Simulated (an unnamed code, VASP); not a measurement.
## One calculation of Ga5As2N3, two programs

```
Ga As N
1.0
    -1.79006    1.79006   12.33037
     1.79006   -1.79006   12.33037
     1.79006    1.79006  -12.33037
Ga As N
5 2 3
Direct
  0.62784 0.62784 0.00000
  0.21002 0.21002 0.00000
  0.78998 0.78998 0.00000
  0.37216 0.37216 0.00000
  0.00000 0.00000 0.00000
  0.93649 0.43649 0.50000
  0.56351 0.06351 0.50000
  0.16992 0.66992 0.50000
  0.75000 0.25000 0.50000
  0.33008 0.83008 0.50000
```

Alike in both runs: functional PBE; k mesh 6 × 6 × 6; occupations gaussian, width 0.1 eV; no spin polarisation.

The unnamed code relaxed the structure, and its values are those at the end. VASP's run is a single point on that final structure, the one shown.

|  | VASP | unnamed code |
| --- | --- | --- |
| version | VASP 6.6.1 | unnamed code |
| potentials or method | VASP PAW PBE potentials, release 64 (Ga_d, As, N) | scalar-relativistic, plane waves, PAW |
| plane-wave cutoff (eV) | 520 | 420 |
| valence electrons in the cell | 90 | 110 |

```tsv
	VASP	unnamed code	unnamed code less VASP
gap on the k mesh at the Fermi level (eV)	none	none	-
pressure (GPa)	0.2	0.0	-0.22
rms of the force components (eV/Å)	0.005	0.004	-0.0003
```

A gap of «none» marks a metal or a gap that the smearing closes. With one functional, cell and mesh, what is left measures potentials, basis and numerics. VASP's potentials hold 90 valence electrons a cell and the unnamed code's 110, so a difference there can come from the potentials and not from the codes.

The k mesh is coarse, so the values compare programs but aren't converged.

Run times:

|  | unnamed code | VASP |
| --- | --- | --- |
| wall time | 156 s | not given |
| run on | 4 threads | 1 core |
| processor | Intel Xeon at 2.5 GHz (Skylake/Cascade Lake) | Intel Xeon Platinum 8488C (Sapphire Rapids) |
| launch command | `dft run input.yaml --threads 4 --pin off --max-ram 8192MiB --backend cpu --events-out ev --progress --plain --runs-dir out` | `mpirun -np 1 vasp_std > vasp.out` |

Each time is that of a single run on a host shared with other jobs, which can slow it. The unnamed code's time covers its whole relaxation, of 8 steps. The unnamed code was a development build.
